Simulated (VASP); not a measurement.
# TiB (I-4m2) in VASP: notebook, part 2 of 2

VASP 6.6.1. The steps go on from the part before.

**4. Single point, LDA (equal xx and yy strain of +1 %)**

INCAR

```
SYSTEM = TiB
  PREC = Accurate
  ENCUT = 500
  EDIFF = 1E-6
  ISMEAR = -1
  SIGMA = 0.05
  LREAL = .FALSE.
  LASPH = .TRUE.
  NELM = 120
  ALGO = Normal
  ISIF = 2
  LWAVE = .FALSE.
  LCHARG = .TRUE.
  LELF = .TRUE.
  LVHAR = .TRUE.
  NBANDS = 14
  GGA_COMPAT = .FALSE.
```

KPOINTS

```
regular mesh
0
G
  13 13 13
  0 0 0
```

POSCAR

```
TiB
1.0
    0.0000000000      2.1220100000      2.1010000000
    2.1220100000      0.0000000000      2.1010000000
    2.1220100000      2.1220100000      0.0000000000
Ti B
1 1
Direct
    0.7500000000      0.7500000000      0.7500000000
    0.0000000000      0.0000000000      0.0000000000
```

Potentials or basis: VASP PAW LDA potentials, release 64 (Ti_sv, B).

Started as:

```console
> cat potpaw_LDA.64/Ti_sv/POTCAR potpaw_LDA.64/B/POTCAR > POTCAR
> mpirun -np 1 vasp_std > vasp.out
```

OUTCAR:

```text
SYSTEM = TiB
   PREC = Accurate
   ENCUT = 500
   EDIFF = 1E-6
   ISMEAR = -1
   LREAL = .FALSE.
   LASPH = .TRUE.
   NELM = 120
   ISIF = 2

 ion  position               nearest neighbor table
   1  0.750  0.750  0.750-   2 1.83   2 1.83   2 1.83   2 1.83
   2  0.000  0.000  0.000-   1 1.83   1 1.83   1 1.83   1 1.83

  LATTYP: Found a body centered tetragonal cell.
 ALAT       =     3.0009753215
 C/A-ratio  =     1.4002114479

  Lattice vectors:

 A1 = (   0.0000000000,  -2.1220100000,  -2.1010000000)
 A2 = (   0.0000000000,   2.1220100000,  -2.1010000000)
 A3 = (   2.1220100000,   0.0000000000,   2.1010000000)

Analysis of symmetry for initial positions (statically):
=====================================================================
 Subroutine PRICEL returns:
 Original cell was already a primitive cell.

 Routine SETGRP: Setting up the symmetry group for a
 body centered tetragonal supercell.

 Subroutine GETGRP returns: Found  8 space group operations
 (whereof  8 operations were pure point group operations)
 out of a pool of 16 trial point group operations.

The static configuration has the point symmetry D_2d.

Analysis of symmetry for dynamics (positions and initial velocities):
=====================================================================
 Subroutine PRICEL returns:
 Original cell was already a primitive cell.

 Routine SETGRP: Setting up the symmetry group for a
 body centered tetragonal supercell.

 Subroutine GETGRP returns: Found  8 space group operations
 (whereof  8 operations were pure point group operations)
 out of a pool of 16 trial point group operations.

The dynamic configuration has the point symmetry D_2d.

 Subroutine INISYM returns: Found  8 space group operations
 (whereof  8 operations are pure point group operations),
 and found     1 'primitive' translations

----------------------------------------------------------------------------------------

                                     Primitive cell

  volume of cell :      18.9213

  direct lattice vectors                    reciprocal lattice vectors
     0.000000000  2.122010000  2.101000000    -0.235625657  0.235625657  0.237981913
     2.122010000  0.000000000  2.101000000     0.235625657 -0.235625657  0.237981913
     2.122010000  2.122010000  0.000000000     0.235625657  0.235625657 -0.237981913

  length of vectors
     2.986155964  2.986155964  3.000975321     0.409480514  0.409480514  0.409480514

  position of ions in fractional coordinates (direct lattice)
     0.750000000  0.750000000  0.750000000
     0.000000000  0.000000000  0.000000000

  ion indices of the primitive-cell ions
   primitive index   ion index
                 1           1
                 2           2

----------------------------------------------------------------------------------------

 KPOINTS: regular mesh

Automatic generation of k-mesh.
 Grid dimensions read from file:
 generate k-points for:   13   13   13

 Generating k-lattice:

  Cartesian coordinates                     Fractional coordinates (reciprocal lattice)
    -0.018125051  0.018125051  0.018306301     0.076923077  0.000000000  0.000000000
     0.018125051 -0.018125051  0.018306301     0.000000000  0.076923077  0.000000000
     0.018125051  0.018125051 -0.018306301     0.000000000  0.000000000  0.076923077

  Length of vectors
     0.031498501  0.031498501  0.031498501

  Shift w.r.t. Gamma in fractional coordinates (k-lattice)
     0.000000000  0.000000000  0.000000000

 Subroutine IBZKPT returns following result:
 ===========================================

 Found    196 irreducible k-points:

 Following reciprocal coordinates:
            Coordinates               Weight
  0.000000  0.000000  0.000000      1.000000
  0.076923  0.000000  0.000000      8.000000
  0.153846  0.000000  0.000000      8.000000
  0.230769  0.000000  0.000000      8.000000
  0.307692  0.000000  0.000000      8.000000
  0.384615  0.000000  0.000000      8.000000
[... 16 lines left out ...]
  0.384615  0.153846  0.000000      8.000000
  0.461538  0.153846  0.000000      8.000000
 [... further k-points ...]
   k-points           NKPTS =    196   k-points in BZ     NKDIM =    196   number of bands    NBANDS=     14
   number of dos      NEDOS =    301   number of ions     NIONS =      2
   total plane-waves  NPLWV =  13824
   dimension x,y,z NGX =    24 NGY =   24 NGZ =   24
   dimension x,y,z NGXF=    48 NGYF=   48 NGZF=   48
   ions per type =               1   1
   NGX,Y,Z   is equivalent  to a cutoff of  13.36, 13.36, 13.30 a.u.
   NGXF,Y,Z  is equivalent  to a cutoff of  26.72, 26.72, 26.59 a.u.
 SYSTEM =  TiB
   PREC   = accura    normal or accurate (medium, high low for compatibility)
   ISTART =      0    job   : 0-new  1-cont  2-samecut
   ICHARG =      2    charge: 1-file 2-atom 10-const
   ISPIN  =      1    spin polarized calculation?
   LNONCOLLINEAR =      F non collinear calculations
   LSORBIT =      F    spin-orbit coupling
   LASPH  =      T    aspherical Exc in radial PAW
   ENCUT  =  500.0 eV  36.75 Ry    6.06 a.u.   5.44  5.44  5.47*2*pi/ulx,y,z
   NELM   =    120;   NELMIN=  2; NELMDL= -5     # of ELM steps
   EDIFF  = 0.1E-05   stopping-criterion for ELM
   LREAL  =      F    real-space projection
   EDIFFG = 0.1E-04   stopping-criterion for IOM
   NSW    =      0    number of steps for IOM
   IBRION =     -1    ionic relax: 0-MD 1-quasi-New 2-CG
   NFREE  =      0    steps in history (QN), initial steepest desc. (CG)
   ISIF   =      2    stress and relaxation
   ISYM   =      2    0-nonsym 1-usesym 2-fastsym
   POTIM  = 0.5000    time-step for ionic-motion
   TEBEG  =    0.0;   TEEND  =   0.0 temperature during run
   PSTRESS=    0.0 pullay stress
   NELECT =      15.0000    total number of electrons
   NUPDOWN=      -1.0000    fix difference up-down
   EMIN   =  10.00;   EMAX   =-10.00  energy-range for DOS
   EFERMI =   0.00;   METHOD = LEGACY
   ISMEAR =    -1;   SIGMA  =   0.05  broadening in eV -4-tet -1-fermi 0-gaus
   EFERMI_NEDOS =   21; number of points for ismear=-14 and -15
   IALGO  =     38    algorithm
   IMIX   =      4    mixing-type and parameters
     AMIX     =   0.40;   BMIX     =  1.00
     AMIX_MAG =   1.60;   BMIX_MAG =  1.00
  volume/ion in A,a.u.               =       9.46        63.84
  Fermi-wavevector in a.u.,A,eV,Ry     =   1.515148  2.863214 31.234518  2.295672
  Thomas-Fermi vector in A             =   2.624710
   LORBIT       =      0    0 simple, 1 ext, 2 COOP (PROOUT), +10 PAW based schemes
   GGA     = CA    functional components
   LHFCALC =     F    Hartree Fock is set to
   AEXX    =    0.0000 exact exchange contribution
   IVDW    =     0    specifies the selected vdW correction
   LEPSILON=     F    determine dielectric tensor
   LRPA    =     F    only Hartree local field effects (RPA)
 non-spin polarized calculation
  energy-cutoff  :      500.00
  volume of cell :       18.92
 maximum number of plane-waves:       515
 NGX is ok and might be reduce to    24

 number of electron      15.0000001 magnetization

 Free energy of the ion-electron system (eV)
  ---------------------------------------------------
  ext. energy  EPLUGINS =         0.00000000
  ---------------------------------------------------
  free energy    TOTEN  =       -12.24952607 eV

  energy without entropy =      -12.24205075  energy(sigma->0) =      -12.24578841

 E-fermi :   8.9279     XC(G=0): -12.9031

 val. band max:        8.9244805809   @ k =  -0.3846   0.1538   0.4615
 cond. band min:       8.9286382542   @ k =   0.4615   0.1538   0.3077
 fundamental gap:      0.0041576733
 Fermi energy:         8.9279267114

 k-point     1 :       0.0000    0.0000    0.0000
  band No.  band energies     occupation
      1     -45.2883      2.00000
      2     -21.7729      2.00000
      3     -21.7729      2.00000
      4     -21.7638      2.00000
      5       0.1378      2.00000
      6       7.0617      2.00000
      7       7.0617      2.00000
      8       7.0963      2.00000
      9      12.0719      0.00000
     10      12.1826      0.00000
     11      21.1521      0.00000
     12      21.4547      0.00000
     13      21.4547      0.00000
     14      21.5975      0.00000
[... 375 lines left out ...]
 k-point    24 :       0.4615    0.1538    0.0000
  band No.  band energies     occupation
      1     -45.1723      2.00000
      2     -22.4265      2.00000
      3     -21.9549      2.00000
      4     -21.9309      2.00000
      5       3.6316      2.00000
      6       6.2134      2.00000
      7       7.7503      2.00000
      8       8.2008      2.00000
      9      12.1918      0.00000
     10      13.1262      0.00000
     11      14.8644      0.00000
     12      18.3177      0.00000
     13      19.3596      0.00000
     14      22.3248      0.00000

 [... further k-points ...]
[... 5 lines left out ...]
  --------------------------------------------------------------------------------------
  -------------------------------------------------------------------------------------
  Total       11.5957536     11.5957536     11.3537561      0.0000000      0.0000000     -0.0000000
  in kB      981.8805583    981.8805583    961.3892095      0.0000000      0.0000000     -0.0000000
  external PRESSURE =     975.0501087 kB  Pullay stress =       0.0000000 kB

 VOLUME and BASIS-vectors are now :
 -----------------------------------------------------------------------------
  energy-cutoff  :      500.00
  volume of cell :       18.92
      direct lattice vectors                 reciprocal lattice vectors
     0.000000000  2.122010000  2.101000000    -0.235625657  0.235625657  0.237981913
     2.122010000  0.000000000  2.101000000     0.235625657 -0.235625657  0.237981913
     2.122010000  2.122010000  0.000000000     0.235625657  0.235625657 -0.237981913

 POSITION                                       TOTAL-FORCE (eV/Angst)
 -----------------------------------------------------------------------------------
      3.18302      3.18302      3.15150        -0.000000     -0.000000     -0.000000
      0.00000      0.00000      0.00000         0.000000      0.000000      0.000000
 -----------------------------------------------------------------------------------
    total drift:                                0.000001      0.000001     -0.000000

  FREE ENERGIE OF THE ION-ELECTRON SYSTEM (eV)
  ---------------------------------------------------
  free  energy   TOTEN  =       -12.2495260661 eV

  energy  without entropy=      -12.2420507541  energy(sigma->0) =      -12.24578841
```

It took 35 s on 1 thread of Intel Xeon 8481C, shared host; peak memory 0.17 GiB.

Results:

```
Free energy            : -12.2495 eV
Pressure               : 97.5 GPa
Band gap on the k mesh : zero (an odd number of electrons rules out a gap without spin polarisation)
```

Stress tensor (GPa, compression positive):
```
98.19  0.00  0.00
 0.00 98.19  0.00
 0.00  0.00 96.14
```

Caveat: the cell differs from its parent crystal (equal xx and yy strain of +1 %); the cell stands under pressure; an odd number of electrons without spin polarisation forces a metal; a magnetic or distorted state may lie lower.

**5. Summary**

```csv
cell,gap on the mesh (eV),pressure (GPa)
"a = 2.956, b = 2.956, c = 2.942 Å, angles 60.2, 60.2, 59.7°, 2 atoms",none,114.0
"a = 3.001, b = 3.001, c = 2.971 Å, angles 60.3, 60.3, 59.3°, 2 atoms",none,97.5
"a = 2.986, b = 2.986, c = 3.001 Å, angles 59.8, 59.8, 60.3°, 2 atoms",none,97.5
```

Alike in all rows: task single point; level LDA; potentials or basis VASP PAW LDA potentials, release 64 (Ti_sv, B); no spin polarisation; k mesh 13 × 13 × 13; cutoff (eV) 500; smearing fermi-dirac 0.05 eV.

Caveats: the cell stands under pressure; an odd number of electrons without spin polarisation forces a metal; a magnetic or distorted state may lie lower.

Total energies depend on the potentials used, so only differences within one code and one set of settings carry meaning.
